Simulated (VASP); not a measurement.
# PbF2 (Fm-3m) in VASP: notebook

The runs below take PbF2 through single point, with PBE, LDA, r2SCAN.

Program: VASP 6.6.1. These are calculated values, not measurements. Logs are shortened: lines on timing, memory, paths and dates and some standing lists are left out, and cuts for length are marked.

## (1) The cell of the first run

The structure is cubic, space group Fm-3m (No. 225). The conventional cell has a = 5.892 Å, b = 5.892 Å, c = 5.892 Å, α = 90.00°, β = 90.00°, γ = 90.00°. Within 3.4 Å of Pb (site symmetry m-3m) lie 8 F at 2.55 Å. Within 3.4 Å of F (site symmetry -43m) lie 4 Pb at 2.55 Å and 6 F at 2.95 Å.

## (2) Single point, PBE

INCAR reads:

```
ALGO = Normal
EDIFF = 1E-6
ENCUT = 520
GGA = PE
ISIF = 2
ISMEAR = 0
LASPH = T
LCHARG = F
LREAL = F
LWAVE = F
NBANDS = 21
NELM = 60
PREC = Accurate
SIGMA = 0.01
```

KPOINTS reads:

```
k-points
0
Gamma
  4 4 4
```

POSCAR reads:

```
PbF2
1.0
    0.0000000000      2.9458082858      2.9458082858
    2.9458082858      0.0000000000      2.9458082858
    2.9458082858      2.9458082858      0.0000000000
Pb F
1 2
Direct
    0.0000000000      0.0000000000      0.0000000000
    0.2500000000      0.2500000000      0.2500000000
    0.7500000000      0.7500000000      0.7500000000
```

Potentials or basis: VASP PAW PBE potentials, release 64 (Pb_d, F).

Command:

```sh
$ cat potpaw_PBE.64/Pb_d/POTCAR potpaw_PBE.64/F/POTCAR > POTCAR
$ mpirun -np 1 vasp_std > vasp.out
```

OUTCAR:

```text
EDIFF = 1E-6
   ENCUT = 520
   GGA = PE
   ISIF = 2
   ISMEAR = 0
   LASPH = T
   LREAL = F
   NELM = 60
   PREC = Accurate

 ion  position               nearest neighbor table
   1  0.000  0.000  0.000-   3 2.55   3 2.55   3 2.55   2 2.55   3 2.55   2 2.55   2 2.55   2 2.55

   2  0.250  0.250  0.250-   1 2.55   1 2.55   1 2.55   1 2.55
   3  0.750  0.750  0.750-   1 2.55   1 2.55   1 2.55   1 2.55

  LATTYP: Found a face centered cubic cell.
 ALAT       =     5.8916165716

  Lattice vectors:

 A1 = (   0.0000000000,   2.9458082858,   2.9458082858)
 A2 = (   2.9458082858,   0.0000000000,   2.9458082858)
 A3 = (   2.9458082858,   2.9458082858,   0.0000000000)

Analysis of symmetry for initial positions (statically):
=====================================================================
 Subroutine PRICEL returns:
 Original cell was already a primitive cell.

 Routine SETGRP: Setting up the symmetry group for a
 face centered cubic supercell.

 Subroutine GETGRP returns: Found 48 space group operations
 (whereof 48 operations were pure point group operations)
 out of a pool of 48 trial point group operations.

The static configuration has the point symmetry O_h .

Analysis of symmetry for dynamics (positions and initial velocities):
=====================================================================
 Subroutine PRICEL returns:
 Original cell was already a primitive cell.

 Routine SETGRP: Setting up the symmetry group for a
 face centered cubic supercell.

 Subroutine GETGRP returns: Found 48 space group operations
 (whereof 48 operations were pure point group operations)
 out of a pool of 48 trial point group operations.

The dynamic configuration has the point symmetry O_h .

 Subroutine INISYM returns: Found 48 space group operations
 (whereof 48 operations are pure point group operations),
 and found     1 'primitive' translations

----------------------------------------------------------------------------------------

                                     Primitive cell

  volume of cell :      51.1262

  direct lattice vectors                    reciprocal lattice vectors
     0.000000000  2.945808286  2.945808286    -0.169732702  0.169732702  0.169732702
     2.945808286  0.000000000  2.945808286     0.169732702 -0.169732702  0.169732702
     2.945808286  2.945808286  0.000000000     0.169732702  0.169732702 -0.169732702

  length of vectors
     4.166002030  4.166002030  4.166002030     0.293985664  0.293985664  0.293985664

  position of ions in fractional coordinates (direct lattice)
     0.000000000  0.000000000  0.000000000
     0.250000000  0.250000000  0.250000000
     0.750000000  0.750000000  0.750000000

  ion indices of the primitive-cell ions
   primitive index   ion index
                 1           1
                 2           2
                 3           3

----------------------------------------------------------------------------------------

 KPOINTS: k-points

Automatic generation of k-mesh.
 Grid dimensions read from file:
 generate k-points for:    4    4    4

 Generating k-lattice:

  Cartesian coordinates                     Fractional coordinates (reciprocal lattice)
    -0.042433176  0.042433176  0.042433176     0.250000000  0.000000000  0.000000000
     0.042433176 -0.042433176  0.042433176     0.000000000  0.250000000  0.000000000
     0.042433176  0.042433176 -0.042433176     0.000000000  0.000000000  0.250000000

  Length of vectors
     0.073496416  0.073496416  0.073496416

  Shift w.r.t. Gamma in fractional coordinates (k-lattice)
     0.000000000  0.000000000  0.000000000

 Subroutine IBZKPT returns following result:
 ===========================================

 Found      8 irreducible k-points:

 Following reciprocal coordinates:
            Coordinates               Weight
  0.000000  0.000000  0.000000      1.000000
  0.250000  0.000000  0.000000      8.000000
  0.500000  0.000000  0.000000      4.000000
  0.250000  0.250000  0.000000      6.000000
  0.500000  0.250000  0.000000     24.000000
 -0.250000  0.250000  0.000000     12.000000
  0.500000  0.500000  0.000000      3.000000
 -0.250000  0.500000  0.250000      6.000000
   k-points           NKPTS =      8   k-points in BZ     NKDIM =      8   number of bands    NBANDS=     21
   number of dos      NEDOS =    301   number of ions     NIONS =      3
   total plane-waves  NPLWV =  32768
   dimension x,y,z NGX =    32 NGY =   32 NGZ =   32
   dimension x,y,z NGXF=    64 NGYF=   64 NGZF=   64
   ions per type =               1   2
   NGX,Y,Z   is equivalent  to a cutoff of  12.77, 12.77, 12.77 a.u.
   NGXF,Y,Z  is equivalent  to a cutoff of  25.54, 25.54, 25.54 a.u.
 SYSTEM =  unknown system
   PREC   = accura    normal or accurate (medium, high low for compatibility)
   ISTART =      0    job   : 0-new  1-cont  2-samecut
   ICHARG =      2    charge: 1-file 2-atom 10-const
   ISPIN  =      1    spin polarized calculation?
   LNONCOLLINEAR =      F non collinear calculations
   LSORBIT =      F    spin-orbit coupling
   LASPH  =      T    aspherical Exc in radial PAW
   ENCUT  =  520.0 eV  38.22 Ry    6.18 a.u.   7.75  7.75  7.75*2*pi/ulx,y,z
   NELM   =     60;   NELMIN=  2; NELMDL= -5     # of ELM steps
   EDIFF  = 0.1E-05   stopping-criterion for ELM
   LREAL  =      F    real-space projection
   EDIFFG = 0.1E-04   stopping-criterion for IOM
   NSW    =      0    number of steps for IOM
   IBRION =     -1    ionic relax: 0-MD 1-quasi-New 2-CG
   NFREE  =      0    steps in history (QN), initial steepest desc. (CG)
   ISIF   =      2    stress and relaxation
   ISYM   =      2    0-nonsym 1-usesym 2-fastsym
   POTIM  = 0.5000    time-step for ionic-motion
   TEBEG  =    0.0;   TEEND  =   0.0 temperature during run
   PSTRESS=    0.0 pullay stress
   NELECT =      28.0000    total number of electrons
   NUPDOWN=      -1.0000    fix difference up-down
   EMIN   =  10.00;   EMAX   =-10.00  energy-range for DOS
   EFERMI =   0.00;   METHOD = LEGACY
   ISMEAR =     0;   SIGMA  =   0.01  broadening in eV -4-tet -1-fermi 0-gaus
   EFERMI_NEDOS =   21; number of points for ismear=-14 and -15
   IALGO  =     38    algorithm
   IMIX   =      4    mixing-type and parameters
     AMIX     =   0.40;   BMIX     =  1.00
     AMIX_MAG =   1.60;   BMIX_MAG =  1.00
  volume/ion in A,a.u.               =      17.04       115.01
  Fermi-wavevector in a.u.,A,eV,Ry     =   1.339408  2.531115 24.409055  1.794015
  Thomas-Fermi vector in A             =   2.467803
   LORBIT       =      0    0 simple, 1 ext, 2 COOP (PROOUT), +10 PAW based schemes
   GGA     = PE    functional components
   LHFCALC =     F    Hartree Fock is set to
   AEXX    =    0.0000 exact exchange contribution
   IVDW    =     0    specifies the selected vdW correction
   LEPSILON=     F    determine dielectric tensor
   LRPA    =     F    only Hartree local field effects (RPA)
 non-spin polarized calculation
 Gauss-broadening in eV      SIGMA  =   0.01
  energy-cutoff  :      520.00
  volume of cell :       51.13
 maximum number of plane-waves:      1411
 NGX is ok and might be reduce to    32

 number of electron      27.9999995 magnetization

 Free energy of the ion-electron system (eV)
  ---------------------------------------------------
  ext. energy  EPLUGINS =         0.00000000
  ---------------------------------------------------
  free energy    TOTEN  =       -14.31302979 eV

  energy without entropy =      -14.31302979  energy(sigma->0) =      -14.31302979

 E-fermi :   2.1958     XC(G=0):  -9.4971

 val. band max:        2.1175260775   @ k =  -0.2500   0.5000   0.2500
 cond. band min:       6.5291041196   @ k =   0.5000   0.5000   0.0000
 fundamental gap:      4.4115780421
 Fermi energy:         2.1958000506

 k-point     1 :       0.0000    0.0000    0.0000
  band No.  band energies     occupation
      1     -19.1331      2.00000
      2     -18.4796      2.00000
      3     -12.3450      2.00000
      4     -12.3450      2.00000
      5     -12.3450      2.00000
      6     -12.2802      2.00000
[... 13 lines left out ...]
     20      17.3024      0.00000
     21      19.7469      0.00000

 k-point     2 :       0.2500    0.0000    0.0000
  band No.  band energies     occupation
      1     -19.0176      2.00000
      2     -18.5830      2.00000
      3     -12.3273      2.00000
      4     -12.3273      2.00000
      5     -12.2743      2.00000
      6     -12.2743      2.00000
[... 13 lines left out ...]
     20      16.3059      0.00000
     21      17.8782      0.00000

 k-point     3 :       0.5000    0.0000    0.0000
  band No.  band energies     occupation
      1     -18.8307      2.00000
      2     -18.7531      2.00000
      3     -12.3262      2.00000
      4     -12.3262      2.00000
      5     -12.2515      2.00000
      6     -12.2515      2.00000
[... 13 lines left out ...]
     20      15.8954      0.00000
     21      16.4702      0.00000

 k-point     4 :       0.2500    0.2500    0.0000
  band No.  band energies     occupation
      1     -18.9880      2.00000
      2     -18.6055      2.00000
      3     -12.2986      2.00000
      4     -12.2982      2.00000
      5     -12.2982      2.00000
      6     -12.2672      2.00000
[... 13 lines left out ...]
     20      17.8519      0.00000
     21      17.9081      0.00000

 k-point     5 :       0.5000    0.2500    0.0000
  band No.  band energies     occupation
      1     -18.8419      2.00000
      2     -18.7312      2.00000
      3     -12.3066      2.00000
      4     -12.2892      2.00000
      5     -12.2519      2.00000
      6     -12.2344      2.00000
[... 13 lines left out ...]
     20      17.8577      0.00000
     21      18.7000      0.00000

 k-point     6 :      -0.2500    0.2500    0.0000
  band No.  band energies     occupation
      1     -18.8865      2.00000
      2     -18.6950      2.00000
      3     -12.3006      2.00000
      4     -12.2943      2.00000
      5     -12.2836      2.00000
      6     -12.2232      2.00000
[... 13 lines left out ...]
     20      17.6454      0.00000
     21      19.2639      0.00000

 k-point     7 :       0.5000    0.5000    0.0000
  band No.  band energies     occupation
      1     -18.8373      2.00000
      2     -18.7255      2.00000
      3     -12.3199      2.00000
      4     -12.2542      2.00000
      5     -12.2495      2.00000
      6     -12.2495      2.00000
[... 13 lines left out ...]
     20      18.7998      0.00000
     21      19.4702      0.00000

 k-point     8 :      -0.2500    0.5000    0.2500
  band No.  band energies     occupation
      1     -18.7820      2.00000
      2     -18.7820      2.00000
      3     -12.3029      2.00000
      4     -12.2699      2.00000
      5     -12.2495      2.00000
      6     -12.1754      2.00000
[... 13 lines left out ...]
     20      18.3524      0.00000
     21      18.3524      0.00000

------------------------ aborting loop because EDIFF is reached ----------------------------------------

  FORCE on cell =-STRESS in cart. coord.  units (eV):
  Direction    XX          YY          ZZ          XY          YZ          ZX
  --------------------------------------------------------------------------------------
  -------------------------------------------------------------------------------------
  Total        1.2681658      1.2681658      1.2681658     -0.0000000     -0.0000000      0.0000000
  in kB       39.7414008     39.7414008     39.7414008     -0.0000000     -0.0000000      0.0000000
  external PRESSURE =      39.7414008 kB  Pullay stress =       0.0000000 kB

 VOLUME and BASIS-vectors are now :
 -----------------------------------------------------------------------------
  energy-cutoff  :      520.00
  volume of cell :       51.13
      direct lattice vectors                 reciprocal lattice vectors
     0.000000000  2.945808286  2.945808286    -0.169732702  0.169732702  0.169732702
     2.945808286  0.000000000  2.945808286     0.169732702 -0.169732702  0.169732702
     2.945808286  2.945808286  0.000000000     0.169732702  0.169732702 -0.169732702

 POSITION                                       TOTAL-FORCE (eV/Angst)
 -----------------------------------------------------------------------------------
      0.00000      0.00000      0.00000         0.000000     -0.000000      0.000000
      1.47290      1.47290      1.47290        -0.000000      0.000000      0.000000
      4.41871      4.41871      4.41871        -0.000000     -0.000000     -0.000000
 -----------------------------------------------------------------------------------
    total drift:                                0.000000     -0.000000      0.000000

  FREE ENERGIE OF THE ION-ELECTRON SYSTEM (eV)
  ---------------------------------------------------
  free  energy   TOTEN  =       -14.3130297917 eV

  energy  without entropy=      -14.3130297917  energy(sigma->0) =      -14.31302979
```

Run time: 14 s. Hardware: 1 thread of AMD EPYC 7R43 (Zen 3), shared host; peak memory 0.14 GiB.

What came out:

```
Free energy            : -14.3130 eV
Pressure               : 4.0 GPa
Band gap on the k mesh : 4.41 eV (least direct gap 4.56 eV)
```

Caveat: the k points lie up to 0.46 Å⁻¹ apart; spin-orbit coupling is left out, which moves the levels of the heavy elements. A k mesh can miss the band edges.

[end of part 1 of 2]
